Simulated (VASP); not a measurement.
# CaB107N108 (a cell with a defect) in VASP: single point with PBE

Aim: the single point of CaB107N108 (a cell with a defect) with PBE.

Program: VASP 6.6.1. These are calculated values, not measurements. Logs are shortened: lines on timing, memory, paths and dates and some standing lists are left out, and cuts for length are marked.

**1. The cell of the first run**

The cell holds a defect, 216 atoms: a = 10.872 Å, b = 10.872 Å, c = 10.872 Å, α = 90.00°, β = 90.00°, γ = 90.00°.

**2. Single point, PBE**

Contents of INCAR:

```
SYSTEM = CaB107N108
PREC = Accurate ; ENCUT = 520
EDIFF = 1E-6 ; ISMEAR = -1
SIGMA = 0.01 ; LREAL = Auto
LASPH = .True. ; NELM = 120
ALGO = Normal ; ISIF = 2
LWAVE = .False. ; LCHARG = .False.
GGA = PE ; NELECT = 870.0
NBANDS = 550 ; GGA_COMPAT = .False.
ISYM = -1 ; KPAR = 1
```

Contents of KPOINTS:

```
explicit points
1
Reciprocal
  0.25000000   0.25000000   0.25000000 1
```

Contents of POSCAR:

```
CaB107N108
1.0
   10.8723311507      0.0000000000      0.0000000000
    0.0000000000      0.0000000000    -10.8723311507
    0.0000000000     10.8723311507      0.0000000000
B N Ca
107 108 1
Direct
    0.0001093901     -0.0000458771     -0.0000472517
    0.0001040580      0.1666421925      0.1666403776
    0.1663500423      0.0002076147      0.1663802628
    0.1667035979      0.1667313746     -0.0001382440
   -0.0001459439      0.0002037646      0.3328848672
   -0.0002621980      0.1664011555      0.4992994416
[... 208 lines left out ...]
    0.9167782439      0.9164359496      0.9168440503
    0.5083743102      0.4912814287      0.6751186244
```

Potentials or basis: VASP PAW PBE potentials, release 64 (B, N, Ca_sv).

The run is started by

```console
> cat potpaw_PBE.64/B/POTCAR potpaw_PBE.64/N/POTCAR potpaw_PBE.64/Ca_sv/POTCAR > POTCAR
> mpirun -np 4 vasp_std > vasp.out
```

OUTCAR:

```text
SYSTEM = CaB107N108
   PREC = Accurate
   ENCUT = 520
   EDIFF = 1E-6
   ISMEAR = -1
   LREAL = Auto
   LASPH = .True.
   NELM = 120
   ISIF = 2
   GGA = PE
   NELECT = 870.0
   ISYM = -1

 ion  position               nearest neighbor table
   1  0.000  1.000  1.000- 133 1.57 182 1.57 116 1.57 215 1.57
   2  0.000  0.167  0.167- 108 1.57 182 1.57 183 1.57 109 1.57
   3  0.166  0.000  0.166- 108 1.57 133 1.57 135 1.57 110 1.57
   4  0.167  0.167  1.000- 109 1.57 116 1.57 110 1.57 119 1.57
   5  1.000  0.000  0.333- 207 1.57 108 1.57 137 1.57 186 1.57
   6  1.000  0.166  0.499- 186 1.56 113 1.56 187 1.57 112 1.57
[... 46 lines left out ...]
  53  0.332  0.333  0.331- 111 1.56 156 1.57 126 1.57 149 1.58
  54  0.328  0.499  0.495- 160 1.50 126 1.56 161 1.58 127 1.58
  55  0.496  0.331  0.495- 160 1.51 149 1.55 162 1.58 151 1.62 216 2.63
  56  0.499  0.501  0.332- 161 1.56 162 1.57 159 1.57 156 1.57
  57  0.328  0.331  0.662- 160 1.51 115 1.55 130 1.58 153 1.62 216 2.63
  58  0.328  0.504  0.836- 165 1.51 131 1.55 130 1.58 164 1.62 216 2.63
  59  0.503  0.327  0.840- 166 1.52 155 1.56 164 1.58 153 1.58 216 2.53
  60  0.332  0.668  0.001- 134 1.56 157 1.57 176 1.58 131 1.58
  61  0.333  0.834  0.167- 135 1.56 168 1.57 134 1.57 169 1.57
  62  0.500  0.667  0.166- 170 1.57 168 1.57 159 1.57 157 1.57
  63  0.500  0.835  0.001- 176 1.54 169 1.56 170 1.57 179 1.57
  64  0.333  0.667  0.332- 161 1.57 138 1.57 168 1.57 123 1.57
  65  0.333  0.834  0.499- 172 1.57 138 1.57 173 1.57 139 1.57
  66  0.501  0.672  0.495- 163 1.50 174 1.56 172 1.59 161 1.59
  67  0.500  0.836  0.331- 174 1.54 171 1.56 168 1.57 173 1.57
  68  0.328  0.672  0.667- 165 1.50 142 1.56 172 1.58 127 1.59
  69  0.332  0.836  0.834- 143 1.56 177 1.57 142 1.57 176 1.58
  70  0.496  0.672  0.836- 165 1.51 176 1.55 178 1.58 167 1.62 216 2.63
  71  0.499  0.834  0.666- 172 1.56 178 1.57 175 1.57 177 1.57
  72  0.667  0.999  0.001- 205 1.56 188 1.57 179 1.57 146 1.57
  73  0.667  0.166  0.167- 180 1.56 181 1.57 147 1.57 146 1.57
  74  0.833  1.000  0.167- 207 1.57 182 1.57 180 1.57 205 1.57
  75  0.834  0.166  0.001- 182 1.56 181 1.57 191 1.57 188 1.57
  76  0.667  0.000  0.333- 180 1.56 209 1.57 150 1.57 171 1.57
[... 10 lines left out ...]
  87  0.836  0.501  0.003- 200 1.54 194 1.56 203 1.57 193 1.57
  88  0.666  0.334  0.333- 185 1.57 192 1.57 147 1.57 162 1.58
  89  0.669  0.504  0.495- 163 1.51 197 1.55 162 1.58 196 1.62 216 2.63
  90  0.833  0.333  0.500- 185 1.57 198 1.57 187 1.57 196 1.58
  91  0.835  0.500  0.332- 197 1.54 195 1.56 198 1.57 192 1.57
  92  0.673  0.327  0.670- 166 1.52 189 1.56 196 1.58 151 1.58 216 2.54
  93  0.673  0.497  0.840- 166 1.52 200 1.56 201 1.58 167 1.58 216 2.54
  94  0.837  0.331  0.835- 191 1.55 202 1.57 200 1.58 189 1.58
  95  0.834  0.500  0.667- 201 1.57 196 1.57 199 1.57 202 1.57
  96  0.667  0.667  1.000- 212 1.57 170 1.57 193 1.57 167 1.58
  97  0.667  0.834  0.166- 205 1.56 204 1.57 170 1.57 171 1.57
  98  0.834  0.667  0.166- 206 1.56 204 1.56 193 1.57 195 1.57
  99  0.833  0.833  1.000- 205 1.57 215 1.57 206 1.57 212 1.57
 100  0.667  0.668  0.331- 204 1.56 159 1.57 174 1.57 197 1.58
 101  0.667  0.836  0.498- 209 1.56 175 1.57 174 1.57 208 1.58
 102  0.835  0.668  0.499- 210 1.56 199 1.57 208 1.58 197 1.58
 103  0.834  0.834  0.333- 207 1.56 209 1.57 204 1.57 210 1.57
 104  0.669  0.672  0.662- 163 1.51 208 1.55 178 1.58 201 1.62 216 2.63
 105  0.666  0.834  0.833- 212 1.57 179 1.57 213 1.57 178 1.58
 106  0.833  0.667  0.833- 212 1.57 214 1.57 203 1.57 201 1.58
 107  0.835  0.835  0.666- 208 1.54 211 1.56 214 1.57 213 1.57
 108  0.083  0.083  0.250-   8 1.56   2 1.57   3 1.57   5 1.57
 109  0.084  0.250  0.083-  13 1.56  15 1.56   4 1.57   2 1.57
 110  0.250  0.083  0.083-  37 1.56  38 1.56   4 1.57   3 1.57
[... 103 lines left out ...]
 214  0.917  0.750  0.750-  34 1.57  33 1.57 106 1.57 107 1.57
 215  0.917  0.916  0.917-  82 1.56  34 1.56  99 1.57   1 1.57
 216  0.508  0.491  0.675- 166 1.94 160 1.99 165 1.99 163 1.99  59 2.53  92 2.54  93 2.54  57 2.63
                            58 2.63  55 2.63  89 2.63  70 2.63 104 2.63

IMPORTANT INFORMATION: All symmetrisations will be switched off!
NOSYMM: (Re-)initialisation of all symmetry stuff for point group C_1.

----------------------------------------------------------------------------------------

                                     Primitive cell

  volume of cell :    1285.1920

  direct lattice vectors                    reciprocal lattice vectors
    10.872331151  0.000000000  0.000000000     0.091976595  0.000000000  0.000000000
     0.000000000  0.000000000-10.872331151     0.000000000  0.000000000 -0.091976595
     0.000000000 10.872331151  0.000000000     0.000000000  0.091976595  0.000000000

  length of vectors
    10.872331151 10.872331151 10.872331151     0.091976595  0.091976595  0.091976595

  position of ions in fractional coordinates (direct lattice)
     0.000109390  0.999954123  0.999952748
     0.000104058  0.166642192  0.166640378
     0.166350042  0.000207615  0.166380263
     0.166703598  0.166731375  0.999861756
     0.999854056  0.000203765  0.332884867
     0.999737802  0.166401155  0.499299442
[... 173 lines left out ...]
     0.750306068  0.083282037  0.250151991
     0.751321437  0.248732037  0.085053873
   k-points           NKPTS =      1   k-points in BZ     NKDIM =      1   number of bands    NBANDS=    552
   number of dos      NEDOS =    301   number of ions     NIONS =    216
   total plane-waves  NPLWV = 592704
   dimension x,y,z NGX =    84 NGY =   84 NGZ =   84
   dimension x,y,z NGXF=   168 NGYF=  168 NGZF=  168
   ions per type =             107 108   1
   NGX,Y,Z   is equivalent  to a cutoff of  12.84, 12.84, 12.84 a.u.
   NGXF,Y,Z  is equivalent  to a cutoff of  25.69, 25.69, 25.69 a.u.
 SYSTEM =  CaB107N108
   PREC   = accura    normal or accurate (medium, high low for compatibility)
   ISTART =      0    job   : 0-new  1-cont  2-samecut
   ICHARG =      2    charge: 1-file 2-atom 10-const
   ISPIN  =      1    spin polarized calculation?
   LNONCOLLINEAR =      F non collinear calculations
   LSORBIT =      F    spin-orbit coupling
   LASPH  =      T    aspherical Exc in radial PAW
   ENCUT  =  520.0 eV  38.22 Ry    6.18 a.u.  20.22 20.22 20.22*2*pi/ulx,y,z
   NELM   =    120;   NELMIN=  2; NELMDL= -5     # of ELM steps
   EDIFF  = 0.1E-05   stopping-criterion for ELM
   LREAL  =      T    real-space projection
   EDIFFG = 0.1E-04   stopping-criterion for IOM
   NSW    =      0    number of steps for IOM
   IBRION =     -1    ionic relax: 0-MD 1-quasi-New 2-CG
   NFREE  =      0    steps in history (QN), initial steepest desc. (CG)
   ISIF   =      2    stress and relaxation
   ISYM   =     -1    0-nonsym 1-usesym 2-fastsym
   POTIM  = 0.5000    time-step for ionic-motion
   TEBEG  =    0.0;   TEEND  =   0.0 temperature during run
   PSTRESS=    0.0 pullay stress
   NELECT =     870.0000    total number of electrons
   NUPDOWN=      -1.0000    fix difference up-down
   EMIN   =  10.00;   EMAX   =-10.00  energy-range for DOS
   EFERMI =   0.00;   METHOD = LEGACY
   ISMEAR =    -1;   SIGMA  =   0.01  broadening in eV -4-tet -1-fermi 0-gaus
   EFERMI_NEDOS =   21; number of points for ismear=-14 and -15
   IALGO  =     38    algorithm
   IMIX   =      4    mixing-type and parameters
     AMIX     =   0.40;   BMIX     =  1.00
     AMIX_MAG =   1.60;   BMIX_MAG =  1.00
  volume/ion in A,a.u.               =       5.95        40.15
  Fermi-wavevector in a.u.,A,eV,Ry     =   1.437447  2.716381 28.113100  2.066255
  Thomas-Fermi vector in A             =   2.556524
   LORBIT       =      0    0 simple, 1 ext, 2 COOP (PROOUT), +10 PAW based schemes
   GGA     = PE    functional components
   LHFCALC =     F    Hartree Fock is set to
   AEXX    =    0.0000 exact exchange contribution
   IVDW    =     0    specifies the selected vdW correction
   LEPSILON=     F    determine dielectric tensor
   LRPA    =     F    only Hartree local field effects (RPA)
 non-spin polarized calculation
  energy-cutoff  :      520.00
  volume of cell :     1285.19
 maximum number of plane-waves:     34556
 NGX is ok and might be reduce to    80

 number of electron     869.9999922 magnetization

 Free energy of the ion-electron system (eV)
  ---------------------------------------------------
  ext. energy  EPLUGINS =         0.00000000
  ---------------------------------------------------
  free energy    TOTEN  =     -1876.42368919 eV

  energy without entropy =    -1876.42154456  energy(sigma->0) =    -1876.42261687

 E-fermi :   7.4788     XC(G=0): -12.8021

 val. band max:        7.4322182767   @ k =   0.2500   0.2500   0.2500
 cond. band min:       7.5253401535   @ k =   0.2500   0.2500   0.2500
 fundamental gap:      0.0931218768
 Fermi energy:         7.4788116705

 k-point     1 :       0.2500    0.2500    0.2500
  band No.  band energies     occupation
      1     -30.1060      2.00000
      2     -13.0028      2.00000
      3     -12.6599      2.00000
      4     -12.5063      2.00000
      5     -12.3986      2.00000
      6     -12.1496      2.00000
[... 439 lines left out ...]
    446      13.8877      0.00000
    447      13.8885      0.00000
 [bands above 447 left out]

------------------------ aborting loop because EDIFF is reached ----------------------------------------

  FORCE on cell =-STRESS in cart. coord.  units (eV):
  Direction    XX          YY          ZZ          XY          YZ          ZX
  --------------------------------------------------------------------------------------
  -------------------------------------------------------------------------------------
  Total       27.4731866     27.4371277     24.8024384      3.9600845      4.4718035      4.5200870
  in kB       34.2492924     34.2043398     30.9198192      4.9368169      5.5747485      5.6349408
  external PRESSURE =      33.1244838 kB  Pullay stress =       0.0000000 kB

 VOLUME and BASIS-vectors are now :
 -----------------------------------------------------------------------------
  energy-cutoff  :      520.00
  volume of cell :     1285.19
      direct lattice vectors                 reciprocal lattice vectors
    10.872331151  0.000000000  0.000000000     0.091976595  0.000000000  0.000000000
     0.000000000  0.000000000-10.872331151     0.000000000  0.000000000 -0.091976595
     0.000000000 10.872331151  0.000000000     0.000000000  0.091976595  0.000000000

 POSITION                                       TOTAL-FORCE (eV/Angst)
 -----------------------------------------------------------------------------------
      0.00119     10.87182    -10.87183         0.008788      0.019359      0.008904
      0.00113      1.81177     -1.81179         0.019528      0.016351      0.019042
      1.80861      1.80894     -0.00226         0.016762      0.021425      0.013314
      1.81246     10.87083     -1.81276        -0.003247      0.029616      0.002739
     10.87074      3.61923     -0.00222         0.021141      0.014365      0.012243
     10.86948      5.42855     -1.80917         0.010940     -0.022906     -0.007562
[... 208 lines left out ...]
      9.96752      9.96823     -9.96380        -0.016389     -0.021921     -0.010634
      5.52721      7.34011     -5.34137         0.089636      0.085672      0.075323
 -----------------------------------------------------------------------------------
    total drift:                                0.006025      0.039858      0.022352

  FREE ENERGIE OF THE ION-ELECTRON SYSTEM (eV)
  ---------------------------------------------------
  free  energy   TOTEN  =     -1876.4236891858 eV

  energy  without entropy=    -1876.4215445573  energy(sigma->0) =    -1876.42261687
```

Run time: 22 min. Hardware: 4 MPI ranks of Intel Xeon Platinum 8259CL at 2.50GHz (Skylake/Cascade Lake), shared host; peak memory 0.61 GiB.

Results:

| Quantity | Value |
| --- | --- |
| Free energy | -1876.4237 eV |
| Largest force | 0.200 eV/Å |

Caveat: the cell carries a net charge on a neutralising background, which shifts energy and pressure; the cell is charged against a uniform background, so pressure and absolute levels hang on convention.
